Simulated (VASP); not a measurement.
Crystal: HPb2.

```
Pb H
1.0
     2.80218    0.00000    0.00000
    -1.40109    2.42676    0.00000
     0.00000    0.00000    4.63326
Pb H
2 1
Direct
  0.66667 0.33333 0.76958
  0.33333 0.66667 0.28671
  0.00000 0.00000 0.02771
```

```yaml
Program: VASP 6.6.1
Task: relaxation of cell and atoms
Functional: PBE
Potentials_or_basis: VASP PAW PBE potentials, release 64 (Pb_d, H_h)
Cutoff: 1230 eV
k_mesh: 9 × 9 × 4
Occupations: gaussian, width 0.1 eV
Spin: no spin polarisation
```

At the start: pressure 191.8 GPa; volume 10.50 Å³/atom.

**Question.** How do energy, volume and symmetry change on relaxing?

**Answer.** Over 10 steps the energy falls by 3463.9 meV/atom and the volume is 22.55 Å³/atom (+114.7 %); space group P-3m1 (No. 164, to 0.1 Å) before and after.

The path:
```csv
step,energy change (eV),largest force (eV/Å),pressure (GPa),volume (Å³)
1,0.0000,0.1853,191.84,31.51
2,-8.1248,0.0111,-6.36,130.67
3,-10.3692,0.1030,0.48,66.70
4,-10.3683,0.0997,-0.61,68.55
5,-10.3704,0.1012,-0.06,67.58
6,-10.3718,0.0984,-0.06,67.59
7,-10.3772,0.0764,-0.04,67.62
8,-10.3865,0.0427,0.06,67.65
9,-10.3874,0.1249,0.39,67.65
10,-10.3916,0.0017,0.16,67.66
```

Final structure:
```
CELL_PARAMETERS angstrom
3.67414 0.00000 0.00000
-1.83707 3.18190 0.00000
0.00000 0.00000 5.78722
ATOMIC_POSITIONS crystal
Pb 0.66667 0.33333 0.77960
Pb 0.33333 0.66667 0.27672
H 0.00000 0.00000 0.02767
```

Caveat: the volume moved by over 15 % at a fixed basis, so the end points are rough.

Timing: the PBE cell relaxation behind this (3 atoms in its input) took 7.6 min on one MPI rank of Intel Xeon Platinum 8375C (Ice Lake). Command: `mpirun -np 1 vasp_std > vasp.out`. The host was shared with other jobs, which can slow a run.
